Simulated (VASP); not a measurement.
## CsDyPt: relaxation of cell and atoms with PBE

The system is CsDyPt.

```xyz
3
Lattice="4.8937 0.0000 0.0000 -2.4469 4.2381 0.0000 0.0000 0.0000 4.9060" Properties=species:S:1:pos:R:3 pbc="T T T"
Cs    0.0000    2.8254    2.4530
Dy    2.4469    1.4127    0.0000
Pt    0.0000    0.0000    2.4530
```

The cell was generated, and may not be a known phase.

```json
{"Program": "VASP 6.6.1", "Task": "relaxation of cell and atoms", "Functional": "PBE", "Potentials or basis": "VASP PAW PBE potentials, release 64 (Cs_sv, Dy_3, Pt), 4f in core", "Cutoff": "500 eV", "k mesh": "12 × 12 × 10", "Occupations": "gaussian, width 0.1 eV", "Spin": "no spin polarisation", "Dipole correction": "no", "Further INCAR settings": "ALGO = Normal; EDIFF = 1e-07; IBRION = 2; EDIFFG = -0.01; NSW = 100; ISIF = 3"}
```

```yaml
Relaxed_volume: 28.00 Å³/atom
Relaxed_cell: a = 5.356 Å, b = 5.356 Å, c = 3.381 Å, α = 90.00°, β = 90.00°, γ = 120.00°
Space_group_after_relaxing_to_0.1_Å: P-6m2 (No. 187)
Pressure_after_relaxing: 0.0 GPa
Band_gap_on_the_k_mesh: zero (bands 14 and 15 overlap by 0.51 eV)
```

Final structure:
```
Cs Dy Pt
1.0
     5.35649    0.00000    0.00000
    -2.67825    4.63886    0.00000
     0.00000    0.00000    3.38090
Cs Dy Pt
1 1 1
Cartesian
  0.0000 3.0926 1.6904
  2.6782 1.5463 0.0000
  0.0000 0.0000 1.6904
```

Levels at points of the mesh, in eV from the Fermi level:
| k point | band 11 | band 12 | band 13 | band 14 | band 15 | band 16 | band 17 | band 18 |
| --- | --- | --- | --- | --- | --- | --- | --- | --- |
| (0.00, 0.00, 0.00) | -2.30 | -1.92 | -1.92 | -0.62 | 0.06 | 0.06 | 1.56 | 2.34 |
| (0.50, 0.00, 0.00) | -2.29 | -1.97 | -1.84 | -1.57 | 0.01 | 0.37 | 1.48 | 2.72 |
| (0.00, 0.00, 0.50) | -2.37 | -2.37 | -0.55 | -0.35 | -0.35 | 0.05 | 0.46 | 0.46 |
| (0.50, 0.00, 0.50) | -2.76 | -2.37 | -1.14 | -0.39 | 0.68 | 0.84 | 1.25 | 1.84 |

Run time: 36 min on 1 thread of Intel(R) Xeon(R) 6975P-C (Granite Rapids), on a shared host, peak memory 0.4 GiB.

Caveat: the volume moved by over 15 % at a fixed basis, so the end points are rough; spin-orbit coupling is left out, which moves the levels of the heavy elements; the 4f electrons are frozen in the core, so they carry no moment and show no levels. Spin polarisation is off, so any magnetic state and its effect on volume and gap are missing.
